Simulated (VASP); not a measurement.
# Ga2AsP (P3m1) in VASP: G0W0 quasiparticle levels with PBE

Aim: the G0W0 quasiparticle levels of Ga2AsP with PBE.

Program: VASP 6.6.1. These are calculated values, not measurements. Logs are shortened: lines on timing, memory, paths and dates and some standing lists are left out, and cuts for length are marked.

### Step 1. The cell of the first run

Symmetry: P3m1, No. 156, trigonal system. The conventional cell has a = 3.918 Å, b = 3.918 Å, c = 6.459 Å, α = 90.00°, β = 90.00°, γ = 120.00°. Within 3.1 Å of P (site symmetry 3m) lie 4 Ga at 2.37 to 2.39 Å. As (site symmetry 3m) has 4 Ga at 2.42 to 2.46 Å within 3.2 Å. Within 3.1 Å of Ga (site symmetry 3m) lie 1 P at 2.37 Å and 3 As at 2.42 Å. Ga (site symmetry 3m) has 3 P at 2.39 Å and 1 As at 2.46 Å within 3.2 Å.

### Step 2. G0W0 quasiparticle levels, PBE

POSCAR reads:

```
Ga2AsP
1.0
    3.9183897683      0.0000000000      0.0000000000
   -1.9591948842      3.3934250813      0.0000000000
    0.0000000000      0.0000000000      6.4588142349
P As Ga
1 1 2
Direct
    0.6666666667      0.3333333333     -0.0001326269
    0.3333333333      0.6666666667      0.4988408438
    0.6666666667      0.3333333333      0.6329185597
    0.3333333333      0.6666666667      0.1183732232
```

INCAR.step1 reads:

```
PREC = Accurate
ENCUT = 500
EDIFF = 1E-8
ISMEAR = 0
SIGMA = 0.01
LREAL = F
LASPH = T
NELM = 60
ALGO = Normal
LWAVE = T
LCHARG = F
GGA = PE
```

INCAR.step2 reads:

```
PREC = Accurate
ENCUT = 500
EDIFF = 1E-8
ISMEAR = 0
SIGMA = 0.01
LREAL = F
LASPH = T
NELM = 1
ALGO = Exact
LWAVE = T
LCHARG = F
GGA = PE
NBANDS = 132
LOPTICS = T
ISTART = 1
```

INCAR.step3 reads:

```
PREC = Accurate
ENCUT = 500
EDIFF = 1E-8
ISMEAR = 0
SIGMA = 0.01
LREAL = F
LASPH = T
ALGO = EVGW0
LWAVE = F
LCHARG = F
GGA = PE
NELMGW = 1
NBANDS = 132
ENCUTGW = 150.0
NOMEGA = 48
PRECFOCK = Fast
ISTART = 1
NBANDSGW = 26
```

KPOINTS reads:

```
Automatic mesh
0
Gamma
  6 6 4
```

Potentials or basis: VASP PAW PBE potentials, release 64 (P_GW, As_GW, Ga_d_GW).

The run is started by

```sh
$ cat potpaw_PBE.64/P_GW/POTCAR potpaw_PBE.64/As_GW/POTCAR potpaw_PBE.64/Ga_d_GW/POTCAR > POTCAR
$ cp INCAR.step1 INCAR
$ mpirun -np 1 vasp_std > vasp.out
$ cp INCAR.step2 INCAR
$ mpirun -np 1 vasp_std > vasp.out
$ cp INCAR.step3 INCAR
$ mpirun -np 1 vasp_std > vasp.out
```

OUTCAR:

```text
PREC = Accurate
   ENCUT = 500
   EDIFF = 1E-8
   ISMEAR = 0
   LREAL = F
   LASPH = T
   GGA = PE
   NELMGW = 1
   ENCUTGW = 150.0
   PRECFOCK = Fast
   ISTART = 1

 ion  position               nearest neighbor table
   1  0.667  0.333  1.000-   3 2.37   4 2.39   4 2.39   4 2.39
   2  0.333  0.667  0.499-   3 2.42   3 2.42   3 2.42   4 2.46
   3  0.667  0.333  0.633-   1 2.37   2 2.42   2 2.42   2 2.42
   4  0.333  0.667  0.118-   1 2.39   1 2.39   1 2.39   2 2.46

  LATTYP: Found a hexagonal cell.
 ALAT       =     3.9183897683
 C/A-ratio  =     1.6483337842

  Lattice vectors:

 A1 = (   3.9183897683,   0.0000000000,   0.0000000000)
 A2 = (  -1.9591948842,   3.3934250813,   0.0000000000)
 A3 = (   0.0000000000,   0.0000000000,   6.4588142349)

Analysis of symmetry for initial positions (statically):
=====================================================================
 Subroutine PRICEL returns:
 Original cell was already a primitive cell.

 Routine SETGRP: Setting up the symmetry group for a
 hexagonal supercell.

 Subroutine GETGRP returns: Found  6 space group operations
 (whereof  6 operations were pure point group operations)
 out of a pool of 24 trial point group operations.

The static configuration has the point symmetry C_3v.

Analysis of symmetry for dynamics (positions and initial velocities):
=====================================================================
 Subroutine PRICEL returns:
 Original cell was already a primitive cell.

 Routine SETGRP: Setting up the symmetry group for a
 hexagonal supercell.

 Subroutine GETGRP returns: Found  6 space group operations
 (whereof  6 operations were pure point group operations)
 out of a pool of 24 trial point group operations.

The dynamic configuration has the point symmetry C_3v.

 Subroutine INISYM returns: Found  6 space group operations
 (whereof  6 operations are pure point group operations),
 and found     1 'primitive' translations

----------------------------------------------------------------------------------------

                                     Primitive cell

  volume of cell :      85.8813

  direct lattice vectors                    reciprocal lattice vectors
     3.918389768  0.000000000  0.000000000     0.255206873  0.147343757  0.000000000
    -1.959194884  3.393425081  0.000000000     0.000000000  0.294687514  0.000000000
     0.000000000  0.000000000  6.458814235     0.000000000  0.000000000  0.154827181

  length of vectors
     3.918389768  3.918389768  6.458814235     0.294687514  0.294687514  0.154827181

  position of ions in fractional coordinates (direct lattice)
     0.666666667  0.333333333  0.999867373
     0.333333333  0.666666667  0.498840844
     0.666666667  0.333333333  0.632918560
     0.333333333  0.666666667  0.118373223

  ion indices of the primitive-cell ions
   primitive index   ion index
                 1           1
                 2           2
                 3           3
                 4           4

----------------------------------------------------------------------------------------

 KPOINTS: Automatic mesh

Automatic generation of k-mesh.
 Grid dimensions read from file:
 generate k-points for:    6    6    4

 Generating k-lattice:

  Cartesian coordinates                     Fractional coordinates (reciprocal lattice)
     0.042534479  0.024557293  0.000000000     0.166666667  0.000000000  0.000000000
     0.000000000  0.049114586  0.000000000     0.000000000  0.166666667  0.000000000
     0.000000000  0.000000000  0.038706795     0.000000000  0.000000000  0.250000000

  Length of vectors
     0.049114586  0.049114586  0.038706795

  Shift w.r.t. Gamma in fractional coordinates (k-lattice)
     0.000000000  0.000000000  0.000000000

 Subroutine IBZKPT returns following result:
 ===========================================

 Found     24 irreducible k-points:

 Following reciprocal coordinates:
            Coordinates               Weight
  0.000000  0.000000  0.000000      1.000000
  0.166667  0.000000  0.000000      6.000000
  0.333333  0.000000  0.000000      6.000000
  0.500000  0.000000  0.000000      3.000000
  0.166667  0.166667  0.000000      6.000000
  0.333333  0.166667  0.000000     12.000000
[... 16 lines left out ...]
  0.333333  0.166667  0.500000     12.000000
  0.333333  0.333333  0.500000      2.000000
   k-points           NKPTS =     24   k-points in BZ     NKDIM =    144   number of bands    NBANDS=    132
   number of dos      NEDOS =    301   number of ions     NIONS =      4
   total plane-waves  NPLWV =  43200
   dimension x,y,z NGX =    30 NGY =   30 NGZ =   48
   dimension x,y,z NGXF=    60 NGYF=   60 NGZF=   96
   ions per type =               1   1   2
   NGX,Y,Z   is equivalent  to a cutoff of  12.73, 12.73, 12.35 a.u.
   NGXF,Y,Z  is equivalent  to a cutoff of  25.46, 25.46, 24.71 a.u.
 SYSTEM =  unknown system
   PREC   = accura    normal or accurate (medium, high low for compatibility)
   ISTART =      1    job   : 0-new  1-cont  2-samecut
   ICHARG =      0    charge: 1-file 2-atom 10-const
   ISPIN  =      1    spin polarized calculation?
   LNONCOLLINEAR =      F non collinear calculations
   LSORBIT =      F    spin-orbit coupling
   LASPH  =      T    aspherical Exc in radial PAW
   ENCUT  =  500.0 eV  36.75 Ry    6.06 a.u.   7.14  7.14 11.78*2*pi/ulx,y,z
   NELM   =     60;   NELMIN=  2; NELMDL=  0     # of ELM steps
   EDIFF  = 0.1E-07   stopping-criterion for ELM
   LREAL  =      F    real-space projection
   EDIFFG = 0.1E-06   stopping-criterion for IOM
   NSW    =      0    number of steps for IOM
   IBRION =     -1    ionic relax: 0-MD 1-quasi-New 2-CG
   NFREE  =      0    steps in history (QN), initial steepest desc. (CG)
   ISIF   =      0    stress and relaxation
   ISYM   =      3    0-nonsym 1-usesym 2-fastsym
   POTIM  = 0.5000    time-step for ionic-motion
   TEBEG  =    0.0;   TEEND  =   0.0 temperature during run
   PSTRESS=    0.0 pullay stress
   NELECT =      36.0000    total number of electrons
   NUPDOWN=      -1.0000    fix difference up-down
   EMIN   =  10.00;   EMAX   =-10.00  energy-range for DOS
   EFERMI =   0.00;   METHOD = LEGACY
   ISMEAR =     0;   SIGMA  =   0.01  broadening in eV -4-tet -1-fermi 0-gaus
   EFERMI_NEDOS =   21; number of points for ismear=-14 and -15
   IALGO  =     38    algorithm
   IMIX   =      4    mixing-type and parameters
     AMIX     =   0.40;   BMIX     =  1.00
     AMIX_MAG =   1.60;   BMIX_MAG =  1.00
  volume/ion in A,a.u.               =      21.47       144.89
  Fermi-wavevector in a.u.,A,eV,Ry     =   1.225207  2.315305 20.424140  1.501132
  Thomas-Fermi vector in A             =   2.360253
   LORBIT       =      0    0 simple, 1 ext, 2 COOP (PROOUT), +10 PAW based schemes
   GGA     = PE    functional components
   LHFCALC =     T    Hartree Fock is set to
   PRECFOCK=fast      Normal, Fast or Accurate (Low or Medium for compatibility)
   ENCUT4O =  -1.0   cutoff for four orbital integrals eV
   NKREDX  =     1    reduce k-point grid by
   NKREDY  =     1    reduce k-point grid by
   NKREDZ  =     1    reduce k-point grid by
   AEXX    =    1.0000 exact exchange contribution
   HFSCREEN=    0.0000 screening length (either q_TF or 0.3 A-1)
   HFSCREENC=   0.0000 screening length for correlation (either q_TF or 0.3 A-1)
   ENCUTFOCK=  -1.0 apply spherical cutoff to Coloumb kernel
   IVDW    =     0    specifies the selected vdW correction
   LEPSILON=     F    determine dielectric tensor
   LRPA    =     F    only Hartree local field effects (RPA)
   LRPAFORCE           =     F    calculate RPA forces
   ENCUTGW             = 150.0    cutoff for response function in eV
   ENCUTGWSOFT         = 120.0    soft cutoff for Coulomb kernel in GW response function in eV
   ENCUTLF             =  -1.0    cutoff for local field effects
   NELMGW              =     1    number of iterations in solving QP/BSE equation
   NELMHF              =     1    number of iterations in the inner HF iteration
   NKREDLFX            =     1    NKREDLFY  =   1   NKREDLFZ  =   1
 non-spin polarized calculation
 Gauss-broadening in eV      SIGMA  =   0.01
  energy-cutoff  :      500.00
  volume of cell :       85.88
 maximum number of plane-waves:      2208
 NGX is ok and might be reduce to    30
  NGX = 16; NGY = 16; NGZ = 28
   NGX = 15   NGY = 15   NGZ = 23
 maximum number of plane-waves:       372

 QP shifts <psi_nk| G(iteration)W_0 |psi_nk>: iteration 1
 for sc-GW calculations column KS-energies equals QP-energies in previous step
 and V_xc(KS)=  KS-energies - (<T + V_ion + V_H > + <T+V_H+V_ion>^1  + <V_x>^1)

 k-point   1 :       0.0000    0.0000    0.0000
  band No.  KS-energies  QP-energies   sigma(KS)   V_xc(KS)     V^pw_x(r,r')   Z            occupation Imag(sigma)

      1     -10.7460     -13.0093     -24.8144     -21.4366     -34.6459       0.6701       2.0000       0.3445
      2     -10.6824     -13.0125     -25.1772     -21.7191     -35.0531       0.6738       2.0000       0.3235
      3     -10.6824     -13.0125     -25.1772     -21.7191     -35.0531       0.6738       2.0000       0.3235
      4     -10.6111     -12.9676     -25.2981     -21.8052     -35.1505       0.6747       2.0000       0.2950
      5     -10.6111     -12.9676     -25.2981     -21.8052     -35.1505       0.6747       2.0000       0.2950
      6     -10.5805     -12.8617     -24.9773     -21.5911     -34.8620       0.6737       2.0000       0.3350
[... 18 lines left out ...]
     25       9.6328      10.0005      -9.9479     -10.4391      -5.4534       0.7486       0.0000      -0.1266
     26      11.9636      12.0306      -7.7055      -7.7931      -2.6458       0.7648       0.0000      -0.2422

 k-point   2 :       0.1667    0.0000    0.0000
  band No.  KS-energies  QP-energies   sigma(KS)   V_xc(KS)     V^pw_x(r,r')   Z            occupation Imag(sigma)

      1     -10.7486     -13.0052     -24.7937     -21.4265     -34.6286       0.6702       2.0000       0.3472
      2     -10.6923     -13.0097     -25.0925     -21.6524     -34.9563       0.6737       2.0000       0.3274
      3     -10.6748     -13.0078     -25.1970     -21.7362     -35.0755       0.6741       2.0000       0.3227
      4     -10.6151     -12.9690     -25.2821     -21.7913     -35.1325       0.6743       2.0000       0.2959
      5     -10.6097     -12.9661     -25.2961     -21.8054     -35.1494       0.6750       2.0000       0.2950
      6     -10.5809     -12.8620     -24.9873     -21.6013     -34.8727       0.6737       2.0000       0.3344
[... 18 lines left out ...]
     25      10.6042      10.9975     -10.1375     -10.6674      -5.3521       0.7420       0.0000      -0.1738
     26      10.6863      10.7843      -8.9391      -9.0676      -4.4322       0.7625       0.0000      -0.1574

 k-point   3 :       0.3333    0.0000    0.0000
  band No.  KS-energies  QP-energies   sigma(KS)   V_xc(KS)     V^pw_x(r,r')   Z            occupation Imag(sigma)

      1     -10.7615     -13.0052     -24.7501     -21.3988     -34.5867       0.6695       2.0000       0.3511
      2     -10.7069     -12.9876     -24.9046     -21.5123     -34.7478       0.6723       2.0000       0.3378
      3     -10.6625     -13.0024     -25.2284     -21.7618     -35.1089       0.6750       2.0000       0.3205
      4     -10.6220     -12.9664     -25.2527     -21.7676     -35.1000       0.6727       2.0000       0.2976
      5     -10.6039     -12.9668     -25.3043     -21.8153     -35.1626       0.6773       2.0000       0.2952
      6     -10.5942     -12.8753     -24.9929     -21.6039     -34.8730       0.6731       2.0000       0.3322
[... 594 lines left out ...]
      1     -10.7623     -13.0066     -24.7507     -21.4009     -34.5878       0.6700       2.0000       0.3527
      2     -10.7106     -12.9820     -24.8559     -21.4794     -34.6958       0.6727       2.0000       0.3396
      3     -10.6596     -13.0113     -25.2373     -21.7671     -35.1155       0.6777       2.0000       0.3186
      4     -10.6240     -12.9583     -25.2255     -21.7476     -35.0730       0.6712       2.0000       0.2999
      5     -10.6052     -12.9432     -25.2335     -21.7669     -35.0948       0.6745       2.0000       0.3029
      6     -10.5963     -12.8954     -25.0800     -21.6656     -34.9574       0.6734       2.0000       0.3248
[... 18 lines left out ...]
     25      11.3519      11.7204     -10.0669     -10.5671      -4.8700       0.7368       0.0000      -0.2455
     26      12.1151      12.4494      -9.8611     -10.3107      -4.7014       0.7437       0.0000      -0.2711

 k-point  24 :       0.3333    0.3333    0.5000
  band No.  KS-energies  QP-energies   sigma(KS)   V_xc(KS)     V^pw_x(r,r')   Z            occupation Imag(sigma)

      1     -10.7616     -13.0029     -24.7377     -21.3949     -34.5761       0.6705       2.0000       0.3545
      2     -10.7134     -12.9741     -24.8350     -21.4654     -34.6739       0.6709       2.0000       0.3408
      3     -10.6607     -13.0069     -25.2374     -21.7648     -35.1134       0.6756       2.0000       0.3173
      4     -10.6165     -12.9615     -25.2617     -21.7789     -35.1145       0.6733       2.0000       0.2973
      5     -10.6101     -12.9625     -25.2891     -21.8012     -35.1435       0.6745       2.0000       0.2951
      6     -10.5972     -12.8701     -24.9959     -21.6100     -34.8775       0.6713       2.0000       0.3349
[... 18 lines left out ...]
     25      11.8088      12.0162      -9.4983      -9.7738      -4.6550       0.7527       0.0000      -0.2222
     26      11.8926      12.3000     -10.2162     -10.7694      -4.7938       0.7364       0.0000      -0.3025
```

Wall time 65 min (1 thread of Intel Xeon Platinum 8488C (Sapphire Rapids), shared host); peak memory 2.4 GiB.

Results:

| Property | Result |
| --- | --- |
| Quasiparticle gap | 1.59 eV |
| Least direct quasiparticle gap | 1.59 eV |
| Band gap of the starting levels on the mesh | 0.88 eV |
| Least direct gap of the starting levels on the mesh | 0.88 eV |

Caveat: bands, screening cutoff and mesh are small and nothing is extrapolated, so the quasiparticle values aren't converged.
